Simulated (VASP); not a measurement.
# Hf3TiN3 (P6/mmm) in VASP: relaxation of cell and atoms with PBE

Aim: the relaxation of cell and atoms of Hf3TiN3 with PBE.

All numbers are computed with VASP 6.6.1; they aren't measurements. Logs are shortened: lines on timing, memory, paths and dates and some standing lists are left out, and cuts for length are marked.

## Step 1: The cell of the first run

Symmetry: P6/mmm, No. 191, hexagonal system. Conventional cell: a = 6.176 Å, b = 6.176 Å, c = 3.821 Å, α = 90.00°, β = 90.00°, γ = 120.00°. Hf (site symmetry mmm) has 2 N at 1.91 Å within 2.5 Å. Ti (site symmetry 6/mmm) has 6 Hf at 3.09 Å and 12 N at 3.63 Å and 2 Ti at 3.82 Å within 4.1 Å. Within 2.5 Å of N (site symmetry mmm) lie 2 Hf at 1.91 Å.

The cell was generated, and may not be a known phase.

## Step 2: Relaxation of cell and atoms, PBE, collinear spin

INCAR

```
PREC = Accurate
ENCUT = 600
EDIFF = 1E-7
ISMEAR = 0
SIGMA = 0.2
LREAL = F
LASPH = T
NELM = 200
ALGO = Normal
ISIF = 3
LWAVE = F
LCHARG = F
ISPIN = 2
MAGMOM = 0 0 0 1 0 0 0
LORBIT = 11
LMAXMIX = 4
GGA = PE
IBRION = 2
NSW = 36
EDIFFG = -0.08
GGA_COMPAT = F
NELMIN = 4
```

KPOINTS

```
Automatic mesh
0
Gamma
  3 3 4
```

POSCAR

```
Hf3TiN3
1.0
    6.1757774100      0.0000000000      0.0000000000
   -3.0878887000      5.3483801200      0.0000000000
    0.0000000000      0.0000000000      3.8208506300
Hf Ti N
3 1 3
Direct
    0.5000000000      0.0000000000      0.5000000000
    0.0000000000      0.5000000000      0.5000000000
    0.5000000000      0.5000000000      0.5000000000
    0.0000000000      0.0000000000      0.5000000000
    0.5000000000      0.0000000000      0.0000000000
    0.0000000000      0.5000000000      0.0000000000
    0.5000000000      0.5000000000      0.0000000000
```

Potentials or basis: VASP PAW PBE potentials, release 64 (Hf_pv, Ti_sv, N).

Started as:

```
> cat potpaw_PBE.64/Hf_pv/POTCAR potpaw_PBE.64/Ti_sv/POTCAR potpaw_PBE.64/N/POTCAR > POTCAR
> mpirun -np 1 vasp_std > vasp.out
```

OUTCAR:

```text
PREC = Accurate
   ENCUT = 600
   EDIFF = 1E-7
   ISMEAR = 0
   LREAL = F
   LASPH = T
   NELM = 200
   ISIF = 3
   ISPIN = 2
   LORBIT = 11
   GGA = PE
   IBRION = 2
   NSW = 36
   EDIFFG = -0.08
   NELMIN = 4

 ion  position               nearest neighbor table
   1  0.500  0.000  0.500-   5 1.91   5 1.91   3 3.09   3 3.09   2 3.09   2 3.09   4 3.09   4 3.09

   2  0.000  0.500  0.500-   6 1.91   6 1.91   4 3.09   4 3.09   1 3.09   1 3.09   3 3.09   3 3.09

   3  0.500  0.500  0.500-   7 1.91   7 1.91   1 3.09   1 3.09   4 3.09   4 3.09   2 3.09   2 3.09

   4  0.000  0.000  0.500-   2 3.09   2 3.09   3 3.09   3 3.09   1 3.09   1 3.09
   5  0.500  0.000  0.000-   1 1.91   1 1.91
   6  0.000  0.500  0.000-   2 1.91   2 1.91
   7  0.500  0.500  0.000-   3 1.91   3 1.91

  LATTYP: Found a hexagonal cell.
 ALAT       =     6.1757774100
 C/A-ratio  =     0.6186833456

  Lattice vectors:

 A1 = (   6.1757774100,   0.0000000000,   0.0000000000)
 A2 = (  -3.0878887000,   5.3483801200,   0.0000000000)
 A3 = (   0.0000000000,   0.0000000000,   3.8208506300)

Analysis of symmetry for initial positions (statically):
=====================================================================
 Subroutine PRICEL returns:
 Original cell was already a primitive cell.

 Routine SETGRP: Setting up the symmetry group for a
 hexagonal supercell.

 Subroutine GETGRP returns: Found 24 space group operations
 (whereof 24 operations were pure point group operations)
 out of a pool of 24 trial point group operations.

The static configuration has the point symmetry D_6h.

Analysis of symmetry for dynamics (positions and initial velocities):
=====================================================================
 Subroutine PRICEL returns:
 Original cell was already a primitive cell.

 Routine SETGRP: Setting up the symmetry group for a
 hexagonal supercell.

 Subroutine GETGRP returns: Found 24 space group operations
 (whereof 24 operations were pure point group operations)
 out of a pool of 24 trial point group operations.

The dynamic configuration has the point symmetry D_6h.

Analysis of structural, dynamic, and magnetic symmetry:
=====================================================================
 Subroutine PRICEL returns:
 Original cell was already a primitive cell.

 Routine SETGRP: Setting up the symmetry group for a
 hexagonal supercell.

 Subroutine GETGRP returns: Found 24 space group operations
 (whereof 24 operations were pure point group operations)
 out of a pool of 24 trial point group operations.

The overall configuration has the point symmetry D_6h.

 Subroutine INISYM returns: Found 24 space group operations
 (whereof 24 operations are pure point group operations),
 and found     1 'primitive' translations

----------------------------------------------------------------------------------------

                                     Primitive cell

  volume of cell :     126.2042

  direct lattice vectors                    reciprocal lattice vectors
     6.175777410  0.000000000  0.000000000     0.161922934  0.093486250  0.000000000
    -3.087888700  5.348380120  0.000000000     0.000000000  0.186972500  0.000000000
     0.000000000  0.000000000  3.820850630     0.000000000  0.000000000  0.261721825

  length of vectors
     6.175777410  6.175777403  3.820850630     0.186972499  0.186972500  0.261721825

  position of ions in fractional coordinates (direct lattice)
     0.500000000  0.000000000  0.500000000
     0.000000000  0.500000000  0.500000000
     0.500000000  0.500000000  0.500000000
     0.000000000  0.000000000  0.500000000
     0.500000000  0.000000000  0.000000000
     0.000000000  0.500000000  0.000000000
     0.500000000  0.500000000  0.000000000

  ion indices of the primitive-cell ions
   primitive index   ion index
                 1           1
                 2           2
                 3           3
                 4           4
                 5           5
                 6           6
                 7           7

----------------------------------------------------------------------------------------

 KPOINTS: Automatic mesh

Automatic generation of k-mesh.
 Grid dimensions read from file:
 generate k-points for:    3    3    4

 Generating k-lattice:

  Cartesian coordinates                     Fractional coordinates (reciprocal lattice)
     0.053974311  0.031162083  0.000000000     0.333333333  0.000000000  0.000000000
     0.000000000  0.062324167  0.000000000     0.000000000  0.333333333  0.000000000
     0.000000000  0.000000000  0.065430456     0.000000000  0.000000000  0.250000000

  Length of vectors
     0.062324166  0.062324167  0.065430456

  Shift w.r.t. Gamma in fractional coordinates (k-lattice)
     0.000000000  0.000000000  0.000000000

 Subroutine IBZKPT returns following result:
 ===========================================

 Found      9 irreducible k-points:

 Following reciprocal coordinates:
            Coordinates               Weight
  0.000000  0.000000  0.000000      1.000000
  0.333333 -0.000000  0.000000      6.000000
  0.333333  0.333333  0.000000      2.000000
  0.000000  0.000000  0.250000      2.000000
  0.333333 -0.000000  0.250000     12.000000
  0.333333  0.333333  0.250000      4.000000
  0.000000  0.000000  0.500000      1.000000
  0.333333 -0.000000  0.500000      6.000000
  0.333333  0.333333  0.500000      2.000000
   k-points           NKPTS =      9   k-points in BZ     NKDIM =      9   number of bands    NBANDS=     35
   number of dos      NEDOS =    301   number of ions     NIONS =      7
   total plane-waves  NPLWV =  80000
   dimension x,y,z NGX =    50 NGY =   50 NGZ =   32
   dimension x,y,z NGXF=   100 NGYF=  100 NGZF=   64
   ions per type =               3   1   3
   NGX,Y,Z   is equivalent  to a cutoff of  13.46, 13.46, 13.92 a.u.
   NGXF,Y,Z  is equivalent  to a cutoff of  26.92, 26.92, 27.85 a.u.
 SYSTEM =  unknown system
   PREC   = accura    normal or accurate (medium, high low for compatibility)
   ISTART =      0    job   : 0-new  1-cont  2-samecut
   ICHARG =      2    charge: 1-file 2-atom 10-const
   ISPIN  =      2    spin polarized calculation?
   LNONCOLLINEAR =      F non collinear calculations
   LSORBIT =      F    spin-orbit coupling
   LASPH  =      T    aspherical Exc in radial PAW
   ENCUT  =  600.0 eV  44.10 Ry    6.64 a.u.  12.33 12.33  7.63*2*pi/ulx,y,z
   NELM   =    200;   NELMIN=  4; NELMDL= -5     # of ELM steps
   EDIFF  = 0.1E-06   stopping-criterion for ELM
   LREAL  =      F    real-space projection
   EDIFFG = -.8E-01   stopping-criterion for IOM
   NSW    =     36    number of steps for IOM
   IBRION =      2    ionic relax: 0-MD 1-quasi-New 2-CG
   NFREE  =      1    steps in history (QN), initial steepest desc. (CG)
   ISIF   =      3    stress and relaxation
   ISYM   =      2    0-nonsym 1-usesym 2-fastsym
   POTIM  = 0.5000    time-step for ionic-motion
   TEBEG  =    0.0;   TEEND  =   0.0 temperature during run
   PSTRESS=    0.0 pullay stress
   NELECT =      57.0000    total number of electrons
   NUPDOWN=      -1.0000    fix difference up-down
   EMIN   =  10.00;   EMAX   =-10.00  energy-range for DOS
   EFERMI =   0.00;   METHOD = LEGACY
   ISMEAR =     0;   SIGMA  =   0.20  broadening in eV -4-tet -1-fermi 0-gaus
   EFERMI_NEDOS =   21; number of points for ismear=-14 and -15
   IALGO  =     38    algorithm
   IMIX   =      4    mixing-type and parameters
     AMIX     =   0.40;   BMIX     =  1.00
     AMIX_MAG =   1.60;   BMIX_MAG =  1.00
  volume/ion in A,a.u.               =      18.03       121.67
  Fermi-wavevector in a.u.,A,eV,Ry     =   1.256054  2.373599 21.465541  1.577673
  Thomas-Fermi vector in A             =   2.389781
   LORBIT       =     11    0 simple, 1 ext, 2 COOP (PROOUT), +10 PAW based schemes
   GGA     = PE    functional components
   LHFCALC =     F    Hartree Fock is set to
   AEXX    =    0.0000 exact exchange contribution
   IVDW    =     0    specifies the selected vdW correction
   LEPSILON=     F    determine dielectric tensor
   LRPA    =     F    only Hartree local field effects (RPA)
 conjugate gradient relaxation of ions
 spin polarized calculation
 Gauss-broadening in eV      SIGMA  =   0.20
  energy-cutoff  :      600.00
  volume of cell :      126.20
 maximum number of plane-waves:      4251
 NGX is ok and might be reduce to    50

--------------------------------------- Ionic step        1  -------------------------------------------

 number of electron      57.0000000 magnetization       0.0002202

 number of electron      57.0000000 magnetization      -0.0008990

 Free energy of the ion-electron system (eV)
  ---------------------------------------------------
  ext. energy  EPLUGINS =         0.00000000
  ---------------------------------------------------
  free energy    TOTEN  =       -56.89589057 eV

  energy without entropy =      -56.71702132  energy(sigma->0) =      -56.80645595

 E-fermi :   3.6741     XC(G=0): -10.3439

 val. band max:        3.6471086565   @ k =   0.3333  -0.0000   0.0000
 cond. band min:       3.6891077744   @ k =   0.3333   0.3333   0.0000
 fundamental gap:      0.0419991179
 Fermi energy:         3.6741079030

 spin component 1

 k-point     1 :       0.0000    0.0000    0.0000
  band No.  band energies     occupation
      1     -53.9023      1.00000
      2     -30.4337      1.00000
      3     -30.0196      1.00000
      4     -30.0196      1.00000
      5     -26.7625      1.00000
      6     -26.4708      1.00000
[... 839 lines left out ...]
  FREE ENERGIE OF THE ION-ELECTRON SYSTEM (eV)
  ---------------------------------------------------
  free  energy   TOTEN  =       -57.6487044364 eV

  energy  without entropy=      -57.5012809049  energy(sigma->0) =      -57.57499267

--------------------------------------- Ionic step        5  -------------------------------------------

 number of electron      57.0000010 magnetization      -0.0000974

 number of electron      57.0000010 magnetization       0.0000617

 E-fermi :   2.9698     XC(G=0): -10.0016

 val. band max:        2.9493461030   @ k =   0.3333   0.3333   0.2500
 cond. band min:       3.0155039033   @ k =   0.0000   0.0000   0.0000
 fundamental gap:      0.0661578004
 Fermi energy:         2.9698440961

 spin component 1

 k-point     1 :       0.0000    0.0000    0.0000
  band No.  band energies     occupation
      1     -54.7006      1.00000
      2     -31.2493      1.00000
      3     -30.7967      1.00000
      4     -30.7967      1.00000
      5     -27.5574      1.00000
      6     -27.3051      1.00000
[... 839 lines left out ...]
  FREE ENERGIE OF THE ION-ELECTRON SYSTEM (eV)
  ---------------------------------------------------
  free  energy   TOTEN  =       -57.6895182761 eV

  energy  without entropy=      -57.5344771824  energy(sigma->0) =      -57.61199773

--------------------------------------- Ionic step        9  -------------------------------------------

 number of electron      57.0000001 magnetization      -0.0003869

 number of electron      57.0000001 magnetization       0.0002979

 Free energy of the ion-electron system (eV)
  ---------------------------------------------------
  ext. energy  EPLUGINS =         0.00000000
  ---------------------------------------------------
  free energy    TOTEN  =       -57.69274103 eV

  energy without entropy =      -57.53498145  energy(sigma->0) =      -57.61386124

 E-fermi :   2.7527     XC(G=0):  -9.8350

 val. band max:        2.7343845797   @ k =   0.3333   0.3333   0.5000
 cond. band min:       2.7581248623   @ k =   0.3333   0.3333   0.2500
 fundamental gap:      0.0237402825
 Fermi energy:         2.7527024587

 spin component 1

 k-point     1 :       0.0000    0.0000    0.0000
  band No.  band energies     occupation
      1     -54.9739      1.00000
      2     -31.4982      1.00000
      3     -31.0731      1.00000
      4     -31.0731      1.00000
      5     -27.7922      1.00000
      6     -27.5870      1.00000
[... 698 lines left out ...]
 POSITION                                       TOTAL-FORCE (eV/Angst)
 -----------------------------------------------------------------------------------
      3.19577      0.00000      2.00919         0.000000     -0.000000      0.000000
     -1.59789      2.76762      2.00919         0.000000     -0.000000      0.000000
      1.59789      2.76762      2.00919        -0.000000      0.000000      0.000000
      0.00000      0.00000      2.00919         0.000000     -0.000000      0.000000
      0.00000      5.53524      0.00000         0.000000     -0.000000      0.000000
     -1.59789      2.76762      0.00000         0.000000     -0.000000      0.000000
      1.59789      2.76762      0.00000        -0.000000     -0.000000      0.000000
 -----------------------------------------------------------------------------------
    total drift:                               -0.000000      0.000000      0.000000

  FREE ENERGIE OF THE ION-ELECTRON SYSTEM (eV)
  ---------------------------------------------------
  free  energy   TOTEN  =       -57.6927410324 eV

  energy  without entropy=      -57.5349814463  energy(sigma->0) =      -57.61386124

 reached required accuracy - stopping structural energy minimisation

 total charge

# of ion       s       p       d       tot
------------------------------------------
    1        0.412   6.488   1.644   8.544
    2        0.412   6.488   1.644   8.544
    3        0.412   6.488   1.644   8.544
    4        2.207   5.993   1.836  10.037
    5        1.314   2.309   0.000   3.623
    6        1.314   2.309   0.000   3.623
    7        1.314   2.309   0.000   3.623
--------------------------------------------------
tot          7.384  32.386   6.769  46.539

 magnetization (x)

# of ion       s       p       d       tot
------------------------------------------
    1       -0.000   0.000  -0.000  -0.000
    2       -0.000   0.000  -0.000  -0.000
    3       -0.000   0.000  -0.000  -0.000
    4        0.000  -0.000   0.000   0.000
    5        0.000   0.000   0.000   0.000
    6        0.000   0.000   0.000   0.000
    7        0.000   0.000   0.000   0.000
--------------------------------------------------
tot         -0.000   0.000   0.000   0.000
```

It took 26 min on 1 thread of Oxide Virtual Turin-like, shared host; peak memory 0.37 GiB.

What came out:

* Free energy: -57.6927 eV
* Relaxed volume: 20.31 Å³/atom
* Relaxed cell: a = 6.392 Å, b = 6.392 Å, c = 4.018 Å, α = 90.00°, β = 90.00°, γ = 120.00°
* Space group after relaxing (to 0.1 Å): P6/mmm (No. 191)
* Energy gained by relaxing: 113.8 meV/atom
* Ionic steps: 9
* Pressure after relaxing: 0.0 GPa
* Net moment: 0.00 μB per cell
* Valence electrons inside the program's atomic spheres: Hf 8.54; Ti 10.04; N 3.62

Step by step:
| step | energy change (eV) | largest force (eV/Å) | pressure (GPa) | volume (Å³) |
| --- | --- | --- | --- | --- |
| 1 | 0.0000 | 0.0000 | 15.04 | 126.20 |
| 2 | 1.1459 | 0.0000 | -14.50 | 159.05 |
| 3 | -0.7476 | 0.0000 | 0.17 | 138.23 |
| 4 | -0.7528 | 0.0000 | 1.11 | 137.30 |
| 5 | -0.7527 | 0.0000 | 1.35 | 137.07 |
| 6 | -0.7908 | 0.0000 | 0.71 | 140.03 |
| 7 | -0.7960 | 0.0000 | 0.41 | 141.69 |
| 8 | -0.7936 | 0.0000 | -0.80 | 143.08 |
| 9 | -0.7969 | 0.0000 | 0.00 | 142.16 |

Final structure:
```yaml
crystal:
  lattice:
    - [6.39154, 0.00000, 0.00000]
    - [-3.19577, 5.53524, 0.00000]
    - [0.00000, 0.00000, 4.01837]
  atoms:
    - { symbol: Hf, position: [0.50000, 0.00000, 0.50000] }
    - { symbol: Hf, position: [0.00000, 0.50000, 0.50000] }
    - { symbol: Hf, position: [0.50000, 0.50000, 0.50000] }
    - { symbol: Ti, position: [0.00000, 0.00000, 0.50000] }
    - { symbol: N, position: [0.50000, 0.00000, 0.00000] }
    - { symbol: N, position: [0.00000, 0.50000, 0.00000] }
    - { symbol: N, position: [0.50000, 0.50000, 0.00000] }
```

Caveat: the k points lie up to 0.39 Å⁻¹ apart in the final cell; spin-orbit coupling is left out, which moves the levels of the heavy elements.
